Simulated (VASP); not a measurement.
## AlN: single point with PBEsol

Crystal: AlN.

```
Al N
1.0
     4.37714    0.00000    0.00000
     0.00000   -4.37714    0.00000
     0.00000    0.00000   -4.37714
Al N
4 4
Direct
  0.93894 0.08636 0.93894
  0.50000 0.50000 0.00000
  0.50000 0.00000 0.50000
  0.00000 0.50000 0.50000
  0.75000 0.75000 0.75000
  0.25000 0.25000 0.75000
  0.25000 0.75000 0.25000
  0.75000 0.25000 0.25000
```

This cell differs from its parent crystal: atom 1 (Al) moved by -0.378 Å along [1 1 0] and -0.378 Å along [0 0 1].

- Program: VASP 6.6.1
- Task: single point
- Functional: PBEsol
- Potentials or basis: VASP PAW PBE potentials, release 64 (Al, N)
- Cutoff: 520 eV
- k mesh: 6 × 6 × 6
- Occupations: gaussian, width 0.05 eV
- Spin: no spin polarisation

```
Pressure               : 5.2 GPa
Largest force          : 6.182 eV/Å
Band gap on the k mesh : zero (bands 16 and 17 overlap by 0.01 eV)
```

Forces on the atoms (eV/Å):
```
Al   2.232  5.316 -2.232
Al  -1.567 -1.944 -1.029
Al  -1.414  1.287  1.414
Al   1.029 -1.944  1.567
N   -0.264 -0.327  0.264
N    1.139 -1.154  1.127
N   -0.027 -0.079  0.027
N   -1.127 -1.154 -1.139
```

Stress tensor (GPa, compression positive):
```
 6.78  0.10  3.65
 0.10  1.93 -0.10
 3.65 -0.10  6.78
```

Levels at points of the mesh, in eV from the Fermi level:
```
           k point  band 12  band 13  band 14  band 15  band 16  band 17  band 18  band 19  band 20  band 21
(0.00, 0.00, 0.00)    -2.73    -2.53    -0.84    -0.84    -0.10    -0.01     2.83     3.12     3.46     6.96
(0.50, 0.00, 0.00)    -2.66    -2.45    -2.35    -1.46    -0.91     2.62     5.23     5.64     5.75     8.12
(0.00, 0.50, 0.00)    -2.78    -2.76    -2.56    -1.35    -0.79     2.76     5.42     5.52     5.69     8.10
(0.50, 0.50, 0.00)    -2.46    -2.24    -1.58    -1.13    -0.56     4.37     6.70     7.06     7.48     7.51
(0.50, 0.00, 0.50)    -2.68    -2.31    -1.86    -0.99    -0.40     4.31     6.72     7.15     7.20     7.57
(0.50, 0.50, 0.50)    -1.61    -1.49    -0.87    -0.81     0.01     5.39     5.52     5.81     6.11     6.98
```

It took 2.6 min on 1 thread of Intel(R) Xeon(R) Platinum 8375C CPU @ 2.90GHz (Ice Lake), on a shared host, peak memory 0.26 GiB.

Caveat: the cell differs from its parent crystal (atom 1 (Al) moved by -0.378 Å along [1 1 0] and -0.378 Å along [0 0 1]); the cell stands under pressure; semilocal functionals underestimate gaps, and a narrow one can read as zero; the PAW data sets were made with another functional, which shifts forces and pressure a little.
